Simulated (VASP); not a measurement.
Crystal: Sn2GeSe3.

```xyz
6
Lattice="-3.2705 3.2705 4.5884 3.2705 -3.2705 4.5884 3.2705 3.2705 -4.5884" Properties=species:S:1:pos:R:3 pbc="T T T"
Sn    0.0000    3.2705    0.0000
Sn    3.2705    0.0000    0.0000
Ge    0.0000    0.0000    0.0000
Se    0.0000    0.0000    7.0247
Se    0.0000    0.0000    2.1520
Se    0.0000    0.0000    4.5884
```

The cell was generated, and may not be a known phase.

- Program: VASP 6.6.1
- Task: relaxation of cell and atoms
- Functional: PBE
- Potentials or basis: VASP PAW PBE potentials, release 64 (Sn_d, Ge_d, Se)
- Cutoff: 600 eV
- k mesh: 4 × 4 × 4
- Occupations: gaussian, width 0.1 eV
- Spin: no spin polarisation

At the start: pressure 3.6 GPa; volume 32.72 Å³/atom.

Question: How do energy, volume and symmetry change on relaxing?

Answer: Over 19 steps the energy falls by 389.3 meV/atom and the volume is 30.07 Å³/atom (-8.1 %); space group I4/mmm (No. 139, to 0.1 Å) before and after.

Step by step:
```
step  energy change (eV)  largest force (eV/Å)  pressure (GPa)  volume (Å³)
   1              0.0000                2.2575            3.63       196.31
   2             -1.5968                0.4939           -4.95       214.13
   3             -1.7220                0.1872           -3.91       209.13
   4             -2.2218                0.2449           -1.80       187.74
   5             -2.2854                0.3063           -0.31       179.18
   6             -2.2855                0.3113           -0.21       178.60
   7             -2.2948                0.2113            0.11       177.69
   8             -2.2960                0.1559            0.28       177.24
   9             -2.3042                0.1353            0.15       178.11
  10             -2.3237                0.0857           -0.17       180.75
  11             -2.3073                0.2422           -0.55       186.09
  12             -2.3285                0.0234           -0.35       182.52
  13             -2.3343                0.0431           -0.21       181.86
  14             -2.3344                0.0448           -0.19       181.78
  15             -2.3353                0.0464           -0.03       181.01
  16             -2.3355                0.0472            0.02       180.66
  17             -2.3354                0.0477            0.17       179.97
  18             -2.3355                0.0477            0.05       180.47
  19             -2.3358                0.0158            0.03       180.41
```

Final structure:
```cif
data_structure
_symmetry_space_group_name_H-M 'P 1'
_symmetry_Int_Tables_number 1
_cell_length_a 6.7291
_cell_length_b 6.7291
_cell_length_c 6.7291
_cell_angle_alpha 128.737
_cell_angle_beta 128.737
_cell_angle_gamma 75.434
_cell_volume 180.41
loop_
_atom_site_label
_atom_site_type_symbol
_atom_site_fract_x
_atom_site_fract_y
_atom_site_fract_z
_atom_site_occupancy
Sn1 Sn 0.50000 0.00000 0.50000 1
Sn2 Sn 0.00000 0.50000 0.50000 1
Ge1 Ge 0.00000 0.00000 0.00000 1
Se1 Se 0.77053 0.77053 0.00000 1
Se2 Se 0.22947 0.22947 0.00000 1
Se3 Se 0.50000 0.50000 0.00000 1
```

The PBE cell relaxation behind this (6 atoms in its input) took 26 min (wall time) on one MPI rank of Intel Xeon Platinum 8259CL (Skylake/Cascade Lake). Launch command: `mpirun -np 1 vasp_std > vasp.out`. The host was shared with other jobs.
